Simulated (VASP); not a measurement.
# AlN (P6_3mc) in VASP: notebook

The runs below take AlN through relaxation of cell and atoms, single point, with LDA.

All numbers are computed with VASP 6.6.1; they aren't measurements. Logs are shortened: lines on timing, memory, paths and dates and some standing lists are left out, and cuts for length are marked.

### Step 1. The cell of the first run

The structure is hexagonal, space group P6_3mc (No. 186). Conventional cell: a = 3.129 Å, b = 3.129 Å, c = 5.017 Å, α = 90.00°, β = 90.00°, γ = 120.00°. Al (site symmetry 3m) has 4 N at 1.90 to 1.91 Å within 2.5 Å. Within 2.5 Å of N (site symmetry 3m) lie 4 Al at 1.90 to 1.91 Å.

### Step 2. Relaxation of cell and atoms, LDA

File INCAR:

```
SYSTEM = AlN
PREC = Accurate
ENCUT = 600
EDIFF = 1E-7
ISMEAR = 0
SIGMA = 0.02
LREAL = .FALSE.
LASPH = .TRUE.
NELM = 120
ALGO = Normal
ISIF = 3
LWAVE = .FALSE.
LCHARG = .FALSE.
IBRION = 2
NSW = 100
EDIFFG = -0.002
GGA_COMPAT = .FALSE.
NELMIN = 4
```

File KPOINTS:

```
regular mesh
0
G
  6 6 4
  0 0 0
```

File POSCAR:

```
AlN
1.0
    3.1285881400      0.0000000000      0.0000000000
   -1.5642940700      2.7094368000      0.0000000000
    0.0000000000      0.0000000000      5.0169550000
Al N
2 2
Direct
    0.6666666700      0.3333333300      0.4992870000
    0.3333333300      0.6666666700      0.9992870000
    0.6666666700      0.3333333300      0.8807130000
    0.3333333300      0.6666666700      0.3807130000
```

Potentials or basis: VASP PAW LDA potentials, release 64 (Al, N).

Started as:

```console
$ cat potpaw_LDA.64/Al/POTCAR potpaw_LDA.64/N/POTCAR > POTCAR
$ mpirun -np 1 vasp_std > vasp.out
```

OUTCAR:

```text
SYSTEM = AlN
   PREC = Accurate
   ENCUT = 600
   EDIFF = 1E-7
   ISMEAR = 0
   LREAL = .FALSE.
   LASPH = .TRUE.
   NELM = 120
   ISIF = 3
   IBRION = 2
   NSW = 100
   EDIFFG = -0.002
   NELMIN = 4

 ion  position               nearest neighbor table
   1  0.667  0.333  0.499-   4 1.90   4 1.90   4 1.90   3 1.91   2 3.09   2 3.09   2 3.09   2 3.09
                             2 3.09   2 3.09
   2  0.333  0.667  0.999-   3 1.90   3 1.90   3 1.90   4 1.91   1 3.09   1 3.09   1 3.09   1 3.09
                             1 3.09   1 3.09
   3  0.667  0.333  0.881-   2 1.90   2 1.90   2 1.90   1 1.91
   4  0.333  0.667  0.381-   1 1.90   1 1.90   1 1.90   2 1.91

  LATTYP: Found a hexagonal cell.
 ALAT       =     3.1285881400
 C/A-ratio  =     1.6035843567

  Lattice vectors:

 A1 = (   3.1285881400,   0.0000000000,   0.0000000000)
 A2 = (  -1.5642940700,   2.7094368000,   0.0000000000)
 A3 = (   0.0000000000,   0.0000000000,   5.0169550000)

Analysis of symmetry for initial positions (statically):
=====================================================================
 Subroutine PRICEL returns:
 Original cell was already a primitive cell.

 Routine SETGRP: Setting up the symmetry group for a
 hexagonal supercell.

 Subroutine GETGRP returns: Found 12 space group operations
 (whereof  6 operations were pure point group operations)
 out of a pool of 24 trial point group operations.

The static configuration has the point symmetry C_3v.
 The point group associated with its full space group is C_6v.

Analysis of symmetry for dynamics (positions and initial velocities):
=====================================================================
 Subroutine PRICEL returns:
 Original cell was already a primitive cell.

 Routine SETGRP: Setting up the symmetry group for a
 hexagonal supercell.

 Subroutine GETGRP returns: Found 12 space group operations
 (whereof  6 operations were pure point group operations)
 out of a pool of 24 trial point group operations.

The dynamic configuration has the point symmetry C_3v.
 The point group associated with its full space group is C_6v.

 Subroutine INISYM returns: Found 12 space group operations
 (whereof  6 operations are pure point group operations),
 and found     1 'primitive' translations

----------------------------------------------------------------------------------------

                                     Primitive cell

  volume of cell :      42.5273

  direct lattice vectors                    reciprocal lattice vectors
     3.128588140  0.000000000  0.000000000     0.319632996  0.184540197  0.000000000
    -1.564294070  2.709436800  0.000000000     0.000000000  0.369080393  0.000000000
     0.000000000  0.000000000  5.016955000     0.000000000  0.000000000  0.199324092

  length of vectors
     3.128588140  3.128588134  5.016955000     0.369080393  0.369080393  0.199324092

  position of ions in fractional coordinates (direct lattice)
     0.666666670  0.333333330  0.499287000
     0.333333330  0.666666670  0.999287000
     0.666666670  0.333333330  0.880713000
     0.333333330  0.666666670  0.380713000

  ion indices of the primitive-cell ions
   primitive index   ion index
                 1           1
                 2           2
                 3           3
                 4           4

----------------------------------------------------------------------------------------

 KPOINTS: regular mesh

Automatic generation of k-mesh.
 Grid dimensions read from file:
 generate k-points for:    6    6    4

 Generating k-lattice:

  Cartesian coordinates                     Fractional coordinates (reciprocal lattice)
     0.053272166  0.030756699  0.000000000     0.166666667  0.000000000  0.000000000
     0.000000000  0.061513399  0.000000000     0.000000000  0.166666667  0.000000000
     0.000000000  0.000000000  0.049831023     0.000000000  0.000000000  0.250000000

  Length of vectors
     0.061513399  0.061513399  0.049831023

  Shift w.r.t. Gamma in fractional coordinates (k-lattice)
     0.000000000  0.000000000  0.000000000

 Subroutine IBZKPT returns following result:
 ===========================================

 Found     21 irreducible k-points:

 Following reciprocal coordinates:
            Coordinates               Weight
  0.000000  0.000000  0.000000      1.000000
  0.166667 -0.000000  0.000000      6.000000
  0.333333  0.000000  0.000000      6.000000
  0.500000  0.000000  0.000000      3.000000
  0.166667  0.166667  0.000000      6.000000
  0.333333  0.166667  0.000000     12.000000
[... 13 lines left out ...]
  0.333333  0.166667  0.500000     12.000000
  0.333333  0.333333  0.500000      2.000000
   k-points           NKPTS =     21   k-points in BZ     NKDIM =     21   number of bands    NBANDS=     12
   number of dos      NEDOS =    301   number of ions     NIONS =      4
   total plane-waves  NPLWV =  31360
   dimension x,y,z NGX =    28 NGY =   28 NGZ =   40
   dimension x,y,z NGXF=    56 NGYF=   56 NGZF=   80
   ions per type =               2   2
   NGX,Y,Z   is equivalent  to a cutoff of  14.88, 14.88, 13.25 a.u.
   NGXF,Y,Z  is equivalent  to a cutoff of  29.76, 29.76, 26.51 a.u.
 SYSTEM =  AlN
   PREC   = accura    normal or accurate (medium, high low for compatibility)
   ISTART =      0    job   : 0-new  1-cont  2-samecut
   ICHARG =      2    charge: 1-file 2-atom 10-const
   ISPIN  =      1    spin polarized calculation?
   LNONCOLLINEAR =      F non collinear calculations
   LSORBIT =      F    spin-orbit coupling
   LASPH  =      T    aspherical Exc in radial PAW
   ENCUT  =  600.0 eV  44.10 Ry    6.64 a.u.   6.25  6.25 10.02*2*pi/ulx,y,z
   NELM   =    120;   NELMIN=  4; NELMDL= -5     # of ELM steps
   EDIFF  = 0.1E-06   stopping-criterion for ELM
   LREAL  =      F    real-space projection
   EDIFFG = -.2E-02   stopping-criterion for IOM
   NSW    =    100    number of steps for IOM
   IBRION =      2    ionic relax: 0-MD 1-quasi-New 2-CG
   NFREE  =      1    steps in history (QN), initial steepest desc. (CG)
   ISIF   =      3    stress and relaxation
   ISYM   =      2    0-nonsym 1-usesym 2-fastsym
   POTIM  = 0.5000    time-step for ionic-motion
   TEBEG  =    0.0;   TEEND  =   0.0 temperature during run
   PSTRESS=    0.0 pullay stress
   NELECT =      16.0000    total number of electrons
   NUPDOWN=      -1.0000    fix difference up-down
   EMIN   =  10.00;   EMAX   =-10.00  energy-range for DOS
   EFERMI =   0.00;   METHOD = LEGACY
   ISMEAR =     0;   SIGMA  =   0.02  broadening in eV -4-tet -1-fermi 0-gaus
   EFERMI_NEDOS =   21; number of points for ismear=-14 and -15
   IALGO  =     38    algorithm
   IMIX   =      4    mixing-type and parameters
     AMIX     =   0.40;   BMIX     =  1.00
     AMIX_MAG =   1.60;   BMIX_MAG =  1.00
  volume/ion in A,a.u.               =      10.63        71.75
  Fermi-wavevector in a.u.,A,eV,Ry     =   1.181841  2.233355 19.003903  1.396747
  Thomas-Fermi vector in A             =   2.318106
   LORBIT       =      0    0 simple, 1 ext, 2 COOP (PROOUT), +10 PAW based schemes
   GGA     = CA    functional components
   LHFCALC =     F    Hartree Fock is set to
   AEXX    =    0.0000 exact exchange contribution
   IVDW    =     0    specifies the selected vdW correction
   LEPSILON=     F    determine dielectric tensor
   LRPA    =     F    only Hartree local field effects (RPA)
 conjugate gradient relaxation of ions
 non-spin polarized calculation
 Gauss-broadening in eV      SIGMA  =   0.02
  energy-cutoff  :      600.00
  volume of cell :       42.53
 maximum number of plane-waves:      1432
 NGX is ok and might be reduce to    28

--------------------------------------- Ionic step        1  -------------------------------------------

 number of electron      16.0000000 magnetization

 Free energy of the ion-electron system (eV)
  ---------------------------------------------------
  ext. energy  EPLUGINS =         0.00000000
  ---------------------------------------------------
  free energy    TOTEN  =       -32.80500595 eV

  energy without entropy =      -32.80500595  energy(sigma->0) =      -32.80500595

------------------------ aborting loop because EDIFF is reached ----------------------------------------

  FORCE on cell =-STRESS in cart. coord.  units (eV):
  Direction    XX          YY          ZZ          XY          YZ          ZX
  --------------------------------------------------------------------------------------
  -------------------------------------------------------------------------------------
  Total       -1.9828735     -1.9828735     -1.9608597      0.0000000      0.0000000      0.0000000
  in kB      -74.7029879    -74.7029875    -73.8736383      0.0000000      0.0000000      0.0000000
  external PRESSURE =     -74.4265379 kB  Pullay stress =       0.0000000 kB
[... 251 lines left out ...]
  energy  without entropy=      -32.8430008034  energy(sigma->0) =      -32.84300080

--------------------------------------- Ionic step        8  -------------------------------------------

 number of electron      15.9999999 magnetization

 Free energy of the ion-electron system (eV)
  ---------------------------------------------------
  ext. energy  EPLUGINS =         0.00000000
  ---------------------------------------------------
  free energy    TOTEN  =       -32.84301509 eV

  energy without entropy =      -32.84301509  energy(sigma->0) =      -32.84301509

 E-fermi :   6.1911     XC(G=0): -11.3321

 val. band max:        6.0903740327   @ k =   0.0000   0.0000   0.0000
 cond. band min:      10.4912954270   @ k =   0.0000   0.0000   0.0000
 fundamental gap:      4.4009213943
 Fermi energy:         6.1910769705

 k-point     1 :       0.0000    0.0000    0.0000
  band No.  band energies     occupation
      1      -9.0677      2.00000
      2      -6.7818      2.00000
      3      -0.0525      2.00000
      4       5.2016      2.00000
      5       5.2016      2.00000
      6       5.8627      2.00000
      7       5.8627      2.00000
      8       6.0904      2.00000
      9      10.4913      0.00000
     10      12.7980      0.00000
     11      16.7256      0.00000
     12      17.1689      0.00000
[... 329 lines left out ...]
  FREE ENERGIE OF THE ION-ELECTRON SYSTEM (eV)
  ---------------------------------------------------
  free  energy   TOTEN  =       -32.8430150937 eV

  energy  without entropy=      -32.8430150937  energy(sigma->0) =      -32.84301509

 reached required accuracy - stopping structural energy minimisation
```

It took 56 s on 1 thread of Intel Xeon 8481C, shared host; peak memory 0.16 GiB.

What came out:

```
Free energy                           : -32.8430 eV
Relaxed volume                        : 10.24 Å³/atom
Relaxed cell                          : a = 3.091 Å, b = 3.091 Å, c = 4.947 Å, α = 90.00°, β = 90.00°, γ = 120.00°
Space group after relaxing (to 0.1 Å) : P6_3mc (No. 186)
Energy gained by relaxing             : 9.5 meV/atom
Ionic steps                           : 8
Pressure after relaxing               : 0.0 GPa
Band gap on the k mesh                : 4.40 eV
```

The path:
```tsv
step	energy change (eV)	largest force (eV/Å)	pressure (GPa)	volume (Å³)
1	0.0000	0.0022	-7.44	42.53
2	-0.0050	0.0251	7.79	39.56
3	-0.0379	0.0118	-0.04	40.96
4	-0.0379	0.0120	0.11	40.92
5	-0.0380	0.0153	0.12	40.92
6	-0.0380	0.0172	0.12	40.92
7	-0.0380	0.0095	-0.12	40.96
8	-0.0380	0.0015	-0.02	40.94
```

Final structure:
```yaml
crystal:
  lattice:
    - [3.09132, 0.00000, 0.00000]
    - [-1.54566, 2.67716, 0.00000]
    - [0.00000, 0.00000, 4.94740]
  atoms:
    - { symbol: Al, position: [0.66667, 0.33333, 0.49901] }
    - { symbol: Al, position: [0.33333, 0.66667, 0.99901] }
    - { symbol: N, position: [0.66667, 0.33333, 0.88099] }
    - { symbol: N, position: [0.33333, 0.66667, 0.38099] }
```

### Step 3. Single point, LDA

This run uses another cell than the first one, of 10.21 Å³/atom.

File INCAR:

```
SYSTEM = AlN
PREC = Accurate
ENCUT = 600
EDIFF = 1E-6
ISMEAR = 0
SIGMA = 0.02
LREAL = .False.
LASPH = .True.
NELM = 120
ALGO = Normal
ISIF = 2
LWAVE = .False.
LCHARG = .False.
GGA = CA
NBANDS = 16
GGA_COMPAT = .False.
```

File KPOINTS:

```
Automatic mesh
0
Gamma
  6 6 4
  0 0 0
```

File POSCAR:

```
AlN
1.0
    3.0887617565      0.0000000000      0.0000000000
   -1.5443808783      2.6749461474      0.0000000000
    0.0000000000      0.0000000000      4.9425017409
Al N
2 2
Direct
    0.6666666667      0.3333333333      0.4989842897
    0.3333333333      0.6666666667      0.9989842897
    0.6666666667      0.3333333333      0.8810157103
    0.3333333333      0.6666666667      0.3810157103
```

Potentials or basis: VASP PAW LDA potentials, release 64 (Al, N).

Started as:

```console
$ cat potpaw_LDA.64/Al/POTCAR potpaw_LDA.64/N/POTCAR > POTCAR
$ mpirun -np 1 vasp_std > vasp.out
```

It took 14 s on 1 thread of Intel Xeon 8481C, shared host; peak memory 0.15 GiB.

Results (log left out):

```yaml
Free_energy: -32.8408 eV
Pressure: 0.5 GPa
Band_gap_on_the_k_mesh: 4.42 eV
```

Levels at points of the mesh, in eV from the valence-band top:
```tsv
k point	band 6	band 7	band 8	band 9	band 10	band 11
(0.00, 0.00, 0.00)	-0.23	-0.23	0.00	4.42	6.73	10.66
(0.50, 0.00, 0.00)	-2.15	-1.84	-0.71	5.72	5.72	8.27
(0.00, 0.00, 0.50)	-0.57	-0.57	-0.57	6.61	6.61	10.32
(0.50, 0.00, 0.50)	-1.51	-1.40	-1.40	5.26	5.26	9.20
```

A k mesh can miss the band edges.
